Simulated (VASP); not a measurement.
# Na2Fe2S3 (P-3m1) in VASP: single point with r2SCAN

Aim: the single point of Na2Fe2S3 with r2SCAN.

Everything below comes from runs of VASP 6.6.1. Logs are shortened: lines on timing, memory, paths and dates and some standing lists are left out, and cuts for length are marked.

## 1. The cell of the first run

Symmetry: P-3m1, No. 164, trigonal system. The conventional cell has a = 3.586 Å, b = 3.586 Å, c = 11.453 Å, α = 90.00°, β = 90.00°, γ = 120.00°. Na (site symmetry 3m) has 6 S at 2.70 to 3.10 Å and 6 Na at 3.59 Å and 3 Fe at 3.62 Å within 3.7 Å. Fe (site symmetry 3m) has 1 Fe at 2.04 Å and 3 S at 2.17 Å within 2.7 Å. Within 2.9 Å of S (site symmetry 3m) lie 3 Fe at 2.17 Å. S (site symmetry -3m) has 6 Na at 2.70 Å and 6 S at 3.59 Å within 3.6 Å.

## 2. Single point, r2SCAN

Contents of POSCAR:

```
Na2Fe2S3
1.0
    3.5864868145      0.0000000000      0.0000000000
   -1.7932434072      3.1059886917      0.0000000000
    0.0000000000      0.0000000000     11.4526373360
Na Fe S
2 2 3
Direct
    0.3333333333      0.6666666667      0.6519696904
    0.6666666667      0.3333333333      0.3480303096
    0.0000000000      0.0000000000      0.9110669281
    0.0000000000      0.0000000000      0.0889330719
    0.3333333333      0.6666666667      0.1468607120
    0.6666666667      0.3333333333      0.8531392880
    0.0000000000      0.0000000000      0.5000000000
```

Contents of INCAR.step1:

```
PREC = Accurate
ENCUT = 660
ISMEAR = 0
SIGMA = 0.1
LREAL = F
LASPH = T
NELM = 120
NBANDS = 33
GGA = PE
ALGO = Normal
EDIFF = 1E-5
LWAVE = T
LCHARG = F
GGA_COMPAT = F
```

Contents of INCAR.step2:

```
PREC = Accurate
ENCUT = 660
EDIFF = 1E-6
ISMEAR = 0
SIGMA = 0.1
LREAL = F
LASPH = T
NELM = 120
ALGO = Normal
ISIF = 2
LWAVE = F
LCHARG = T
METAGGA = R2SCAN
LMIXTAU = T
LELF = T
LVHAR = T
NBANDS = 33
ISTART = 1
GGA_COMPAT = F
```

Contents of KPOINTS:

```
regular mesh
0
Gamma
  12 12 4
```

Potentials or basis: VASP PAW PBE potentials, release 64 (Na_pv, Fe, S).

Launch:

```console
$ cat potpaw_PBE.64/Na_pv/POTCAR potpaw_PBE.64/Fe/POTCAR potpaw_PBE.64/S/POTCAR > POTCAR
$ cp INCAR.step1 INCAR
$ mpirun -np 1 vasp_std > vasp.out
$ cp INCAR.step2 INCAR
$ mpirun -np 1 vasp_std > vasp.out
```

OUTCAR:

```text
PREC = Accurate
   ENCUT = 660
   EDIFF = 1E-6
   ISMEAR = 0
   LREAL = F
   LASPH = T
   NELM = 120
   ISIF = 2
   METAGGA = R2SCAN
   ISTART = 1

 ion  position               nearest neighbor table
   1  0.333  0.667  0.652-   7 2.70   7 2.70   7 2.70
   2  0.667  0.333  0.348-   7 2.70   7 2.70   7 2.70
   3  0.000  0.000  0.911-   4 2.04   6 2.17   6 2.17   6 2.17
   4  0.000  0.000  0.089-   3 2.04   5 2.17   5 2.17   5 2.17
   5  0.333  0.667  0.147-   4 2.17   4 2.17   4 2.17
   6  0.667  0.333  0.853-   3 2.17   3 2.17   3 2.17
   7  0.000  0.000  0.500-   1 2.70   2 2.70   1 2.70   2 2.70   2 2.70   1 2.70

  LATTYP: Found a hexagonal cell.
 ALAT       =     3.5864868145
 C/A-ratio  =     3.1932746245

  Lattice vectors:

 A1 = (   3.5864868145,   0.0000000000,   0.0000000000)
 A2 = (  -1.7932434072,   3.1059886917,   0.0000000000)
 A3 = (   0.0000000000,   0.0000000000,  11.4526373360)

Analysis of symmetry for initial positions (statically):
=====================================================================
 Subroutine PRICEL returns:
 Original cell was already a primitive cell.

 Routine SETGRP: Setting up the symmetry group for a
 hexagonal supercell.

 Subroutine GETGRP returns: Found 12 space group operations
 (whereof 12 operations were pure point group operations)
 out of a pool of 24 trial point group operations.

The static configuration has the point symmetry D_3d.

Analysis of symmetry for dynamics (positions and initial velocities):
=====================================================================
 Subroutine PRICEL returns:
 Original cell was already a primitive cell.

 Routine SETGRP: Setting up the symmetry group for a
 hexagonal supercell.

 Subroutine GETGRP returns: Found 12 space group operations
 (whereof 12 operations were pure point group operations)
 out of a pool of 24 trial point group operations.

The dynamic configuration has the point symmetry D_3d.

 Subroutine INISYM returns: Found 12 space group operations
 (whereof 12 operations are pure point group operations),
 and found     1 'primitive' translations

----------------------------------------------------------------------------------------

                                     Primitive cell

[... 100 lines left out ...]
   EDIFF  = 0.1E-05   stopping-criterion for ELM
   LREAL  =      F    real-space projection
   EDIFFG = 0.1E-04   stopping-criterion for IOM
   NSW    =      0    number of steps for IOM
   IBRION =     -1    ionic relax: 0-MD 1-quasi-New 2-CG
   NFREE  =      0    steps in history (QN), initial steepest desc. (CG)
   ISIF   =      2    stress and relaxation
   ISYM   =      2    0-nonsym 1-usesym 2-fastsym
   POTIM  = 0.5000    time-step for ionic-motion
   TEBEG  =    0.0;   TEEND  =   0.0 temperature during run
   PSTRESS=    0.0 pullay stress
   NELECT =      48.0000    total number of electrons
   NUPDOWN=      -1.0000    fix difference up-down
   EMIN   =  10.00;   EMAX   =-10.00  energy-range for DOS
   EFERMI =   0.00;   METHOD = LEGACY
   ISMEAR =     0;   SIGMA  =   0.10  broadening in eV -4-tet -1-fermi 0-gaus
   EFERMI_NEDOS =   21; number of points for ismear=-14 and -15
   IALGO  =     38    algorithm
   IMIX   =      4    mixing-type and parameters
     AMIX     =   0.40;   BMIX     =  1.00
     AMIX_MAG =   1.60;   BMIX_MAG =  1.00
  volume/ion in A,a.u.               =      18.23       122.99
  Fermi-wavevector in a.u.,A,eV,Ry     =   1.181854  2.233380 19.004319  1.396778
  Thomas-Fermi vector in A             =   2.318119
   LORBIT       =      0    0 simple, 1 ext, 2 COOP (PROOUT), +10 PAW based schemes
   METAGGA = R2SCAN    functional components
   LHFCALC =     F    Hartree Fock is set to
   AEXX    =    0.0000 exact exchange contribution
   IVDW    =     0    specifies the selected vdW correction
   LEPSILON=     F    determine dielectric tensor
   LRPA    =     F    only Hartree local field effects (RPA)
 non-spin polarized calculation
 Gauss-broadening in eV      SIGMA  =   0.10
  energy-cutoff  :      660.00
  volume of cell :      127.58
 maximum number of plane-waves:      4950
   NGX = 15   NGY = 15   NGZ = 47

 number of electron      47.9999986 magnetization

 Free energy of the ion-electron system (eV)
  ---------------------------------------------------
  ext. energy  EPLUGINS =         0.00000000
  ---------------------------------------------------
  free energy    TOTEN  =       -62.59629853 eV

  energy without entropy =      -62.56959298  energy(sigma->0) =      -62.58294576

 E-fermi :   3.4011     XC(G=0): -10.0977

 val. band max:        3.3975174579   @ k =   0.4167   0.1667   0.0000
 cond. band min:       3.4022989377   @ k =   0.4167   0.1667   0.2500
 fundamental gap:      0.0047814798
 Fermi energy:         3.4011378320

 k-point     1 :       0.0000    0.0000    0.0000
  band No.  band energies     occupation
      1     -20.6904      2.00000
      2     -20.6738      2.00000
      3     -20.6728      2.00000
      4     -20.6728      2.00000
      5     -20.6722      2.00000
      6     -20.6722      2.00000
[... 853 lines left out ...]
     32       9.7204      0.00000
     33      10.3071      0.00000

 [... further k-points ...]

------------------------ aborting loop because EDIFF is reached ----------------------------------------

  FORCE on cell =-STRESS in cart. coord.  units (eV):
  Direction    XX          YY          ZZ          XY          YZ          ZX
  --------------------------------------------------------------------------------------
  -------------------------------------------------------------------------------------
  Total       -1.3542326     -1.3542326     -1.8640458     -0.0000000      0.0000000      0.0000000
  in kB      -17.0070593    -17.0070593    -23.4095223     -0.0000000      0.0000000      0.0000000
  external PRESSURE =     -19.1412137 kB  Pullay stress =       0.0000000 kB

 VOLUME and BASIS-vectors are now :
 -----------------------------------------------------------------------------
  energy-cutoff  :      660.00
  volume of cell :      127.58
      direct lattice vectors                 reciprocal lattice vectors
     3.586486815  0.000000000  0.000000000     0.278824390  0.160979337  0.000000000
    -1.793243407  3.105988692  0.000000000     0.000000000  0.321958674  0.000000000
     0.000000000  0.000000000 11.452637336     0.000000000  0.000000000  0.087316133

 POSITION                                       TOTAL-FORCE (eV/Angst)
 -----------------------------------------------------------------------------------
     -0.00000      2.07066      7.46677         0.000000      0.000000     -0.022720
      1.79324      1.03533      3.98586         0.000000     -0.000000      0.022720
      0.00000      0.00000     10.43412        -0.000000     -0.000000      0.370715
      0.00000      0.00000      1.01852        -0.000000      0.000000     -0.370715
     -0.00000      2.07066      1.68194        -0.000000      0.000000      0.013681
      1.79324      1.03533      9.77069        -0.000000     -0.000000     -0.013681
      0.00000      0.00000      5.72632        -0.000000     -0.000000     -0.000000
 -----------------------------------------------------------------------------------
    total drift:                               -0.000000      0.000000      0.000000

  FREE ENERGIE OF THE ION-ELECTRON SYSTEM (eV)
  ---------------------------------------------------
  free  energy   TOTEN  =       -62.5962985279 eV

  energy  without entropy=      -62.5695929848  energy(sigma->0) =      -62.58294576
```

OUTCAR.step1:

```text
PREC = Accurate
   ENCUT = 660
   ISMEAR = 0
   LREAL = F
[... 1105 lines left out ...]
      0.00000      0.00000      1.01852        -0.000000     -0.000000     -0.069929
     -0.00000      2.07066      1.68194         0.000000     -0.000000      0.022350
      1.79324      1.03533      9.77069        -0.000000      0.000000     -0.022350
      0.00000      0.00000      5.72632        -0.000000      0.000000      0.000000
 -----------------------------------------------------------------------------------
    total drift:                               -0.000000      0.000000      0.000000

  FREE ENERGIE OF THE ION-ELECTRON SYSTEM (eV)
  ---------------------------------------------------
  free  energy   TOTEN  =       -34.3406862934 eV

  energy  without entropy=      -34.3142878272  energy(sigma->0) =      -34.32748706
```

Wall time 42 min (1 thread of Intel Xeon 8259CL, shared host); peak memory 0.56 GiB.

Results:

```yaml
Free_energy: -62.5963 eV
Pressure: -1.9 GPa
Largest_force: 0.371 eV/Å
Band_gap_on_the_k_mesh: zero (bands 24 and 25 overlap by 1.65 eV)
```

Forces in eV/Å, atoms in the order of the input:
```
Na   0.000  0.000 -0.023
Na   0.000  0.000  0.023
Fe   0.000  0.000  0.371
Fe   0.000  0.000 -0.371
S    0.000  0.000  0.014
S    0.000  0.000 -0.014
S    0.000  0.000  0.000
```

Stress tensor (GPa, compression positive):
```
-1.70  0.00  0.00
 0.00 -1.70  0.00
 0.00  0.00 -2.34
```

Levels at points of the mesh, in eV from the Fermi level:
| k point | band 22 | band 23 | band 24 | band 25 | band 26 | band 27 | band 28 | band 29 |
| --- | --- | --- | --- | --- | --- | --- | --- | --- |
| (0.00, 0.00, 0.00) | 0.57 | 0.57 | 1.37 | 1.95 | 1.95 | 2.40 | 2.40 | 2.58 |
| (0.50, 0.00, 0.00) | -0.81 | -0.80 | -0.23 | -0.15 | 0.06 | 0.19 | 1.30 | 2.38 |
| (0.00, 0.00, 0.50) | 0.57 | 0.57 | 1.29 | 1.95 | 1.95 | 2.40 | 2.40 | 3.42 |
| (0.50, 0.00, 0.50) | -0.81 | -0.80 | -0.22 | -0.16 | 0.00 | 0.20 | 1.30 | 2.55 |

Caveat: the PAW data sets were made with another functional, which shifts forces and pressure a little; the run has no spin polarisation. With open d or f shells a metallic result of r2SCAN can be an artefact of self-interaction; +U or a hybrid may open a gap.
